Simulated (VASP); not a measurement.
Write the native input for VASP 6.6.1 that does the following.

| Item | Value |
| --- | --- |
| Task | single point |
| Functional | r2SCAN |
| Potentials or basis | VASP PAW PBE potentials, release 64 (Mo_sv, Te) |
| Cutoff | 550 eV |
| k mesh | 6 × 6 × 4 |
| Occupations | fermi-dirac, width 0.02 eV |
| Spin | no spin polarisation |
| Dipole correction | no |
| Further INCAR settings | ALGO = Normal; EDIFF = 1e-06; NBANDS = 20 |

Crystal: Te2Mo.

```
Mo Te
1.0
     3.51945    0.00000    0.00000
    -1.75973    3.04794    0.00000
     0.00000    0.00000    7.21445
Mo Te
1 2
Cartesian
  0.0000 0.0000 0.0000
  0.0000 2.0320 1.8283
  1.7597 1.0160 5.3862
```

One way to write it, as run:

POSCAR

```
Te2Mo
1.0
    3.5194545161      0.0000000000      0.0000000000
   -1.7597272580      3.0479370184      0.0000000000
    0.0000000000      0.0000000000      7.2144528824
Mo Te
1 2
Direct
    0.0000000000      0.0000000000      0.0000000000
    0.3333333333      0.6666666667      0.2534156080
    0.6666666667      0.3333333333      0.7465843920
```

INCAR.step1

```
SYSTEM = Te2Mo
  PREC = Accurate
  ENCUT = 550
  ISMEAR = -1
  SIGMA = 0.02
  LREAL = .False.
  LASPH = .True.
  NELM = 120
  NBANDS = 20
  GGA = PE
  ALGO = Normal
  EDIFF = 1E-5
  LWAVE = .True.
  LCHARG = .False.
  GGA_COMPAT = .False.
```

INCAR.step2

```
SYSTEM = Te2Mo
  PREC = Accurate
  ENCUT = 550
  EDIFF = 1E-6
  ISMEAR = -1
  SIGMA = 0.02
  LREAL = .False.
  LASPH = .True.
  NELM = 120
  ALGO = Normal
  ISIF = 2
  LWAVE = .False.
  LCHARG = .False.
  METAGGA = R2SCAN
  LMIXTAU = .True.
  NBANDS = 20
  ISTART = 1
  GGA_COMPAT = .False.
```

KPOINTS

```
Automatic mesh
0
Gamma
  6 6 4
  0 0 0
```

Potentials or basis: VASP PAW PBE potentials, release 64 (Mo_sv, Te).

Command:

```sh
$ cat potpaw_PBE.64/Mo_sv/POTCAR potpaw_PBE.64/Te/POTCAR > POTCAR
$ cp INCAR.step1 INCAR
$ mpirun -np 1 vasp_std > vasp.out
$ cp INCAR.step2 INCAR
$ mpirun -np 1 vasp_std > vasp.out
```

Results of the run:

* Pressure: 1.3 GPa
* Largest force: 0.025 eV/Å
* Band gap on the k mesh: zero (bands 13 and 14 overlap by 0.50 eV)

Caveat: the PAW data sets were made with another functional, which shifts forces and pressure a little; spin-orbit coupling is left out, which moves the levels of the heavy elements.

Wall time 3.3 min on 1 thread of AMD EPYC 7R43 64-Core Processor (Zen 3), with other jobs on the host, peak memory 0.19 GiB.
